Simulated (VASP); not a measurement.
A run of VASP 6.6.1:

The input POSCAR:

```
AlN
1.0
    3.1100000000      0.0000000000      0.0000000000
   -1.5550000000      2.6933390058      0.0000000000
    0.0000000000      0.0000000000     28.0000000000
Al N
1 1
Direct
    0.3333333333      0.6666666667      0.5076607143
    0.6666666667      0.3333333333      0.4923392857
```

The input INCAR.step1:

```
SYSTEM = AlN
PREC = Accurate ; ENCUT = 580
ISMEAR = 0 ; SIGMA = 0.02
LREAL = .False. ; LASPH = .True.
NELM = 120 ; LDIPOL = .True.
IDIPOL = 3 ; DIPOL = 0.5 0.5 0.500
NBANDS = 11 ; GGA = PE
ALGO = Normal ; EDIFF = 1E-5
LWAVE = .True. ; LCHARG = .False.
GGA_COMPAT = .False. ; NELMDL = -8
```

The input INCAR.step2:

```
SYSTEM = AlN
PREC = Accurate ; ENCUT = 580
EDIFF = 1E-6 ; ISMEAR = 0
SIGMA = 0.02 ; LREAL = .False.
LASPH = .True. ; NELM = 120
ALGO = Normal ; ISIF = 2
LWAVE = .False. ; LCHARG = .False.
LDIPOL = .True. ; IDIPOL = 3
DIPOL = 0.5 0.5 0.500 ; METAGGA = R2SCAN
LMIXTAU = .True. ; NBANDS = 11
ISTART = 1 ; GGA_COMPAT = .False.
```

The input KPOINTS:

```
Automatic mesh
0
Gamma
  9 9 1
  0 0 0
```

Potentials or basis: VASP PAW PBE potentials, release 64 (Al, N).

Launch:

```bash
$ cat potpaw_PBE.64/Al/POTCAR potpaw_PBE.64/N/POTCAR > POTCAR
$ cp INCAR.step1 INCAR
$ mpirun -np 1 vasp_std > vasp.out
$ cp INCAR.step2 INCAR
$ mpirun -np 1 vasp_std > vasp.out
```

Hardware: 1 thread of Intel(R) Xeon(R) 6975P-C (Granite Rapids) (shared host).

Question: How long does it take, and how much memory?

Answer: It took 93 s on 1 thread of Intel(R) Xeon(R) 6975P-C (Granite Rapids), with other jobs on the host, peak memory 0.4 GiB. Counts: k points 12.
